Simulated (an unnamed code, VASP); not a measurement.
One calculation of Cd, two programs

File POSCAR:

```
Cd
1.0
    2.8282114368      0.0000000000      0.0000000000
    0.0000000000      2.8282114368      0.0000000000
    0.0000000000      0.0000000000      2.8282114368
Cd
1
Direct
    0.0000000000      0.0000000000      0.0000000000
```

Contents of INCAR.step1:

```
SYSTEM = Cd
PREC = Accurate
ENCUT = 520
ISMEAR = 0
SIGMA = 0.1
LREAL = .False.
LASPH = .True.
NELM = 80
NBANDS = 12
GGA = PE
ALGO = Normal
EDIFF = 1E-4
LWAVE = .True.
LCHARG = .False.
```

The input INCAR.step2:

```
SYSTEM = Cd
PREC = Accurate
ENCUT = 520
EDIFF = 1E-6
ISMEAR = 0
SIGMA = 0.1
LREAL = .False.
LASPH = .True.
NELM = 80
ALGO = Normal
ISIF = 2
LWAVE = .False.
LCHARG = .False.
METAGGA = R2SCAN
LMIXTAU = .True.
NBANDS = 12
ISTART = 1
```

KPOINTS

```
regular mesh
0
Gamma
  6 6 6
  0 0 0
```

Input for the unnamed code:

```yaml
crystal:
  lattice:
    - [2.8282114368, 0.0, 0.0]
    - [0.0, 2.8282114368, 0.0]
    - [0.0, 0.0, 2.8282114368]
  atoms:
    - { symbol: Cd, position: [0.0, 0.0, 0.0] }
basis:
  ecutwfc: 500
kpoints:
  mp_grid: { grid: [6, 6, 6] }
hamiltonian:
  xc: r2scan
scf:
  occupations: { method: gaussian, width: 0.1 }
  lower_state_search: "off"
output:
  forces: true
  stress: true
  eigenvalues: true
```

Alike in both runs: task single point; functional r2SCAN; k mesh 6 × 6 × 6; occupations gaussian, width 0.1 eV; no spin polarisation.

|  | VASP | unnamed code |
| --- | --- | --- |
| version | VASP 6.6.1 | unnamed code |
| potentials or method | VASP PAW PBE potentials, release 64 (Cd) | scalar-relativistic, plane waves, PAW |
| plane-wave cutoff (eV) | 520 | 500 |
| valence electrons in the cell | 12 | 20 |

```tsv
	VASP	unnamed code	unnamed code less VASP
gap on the k mesh at the Fermi level (eV)	none	none	-
pressure (GPa)	8.7	8.1	-0.51
```

VASP's potentials were made for PBE, not for r2SCAN. A gap of «none» marks a metal or a gap that the smearing closes. VASP's potentials hold 12 valence electrons a cell and the unnamed code's 20, so a difference there can come from the potentials and not from the codes.

The k mesh is coarse, so the values compare programs but aren't converged.
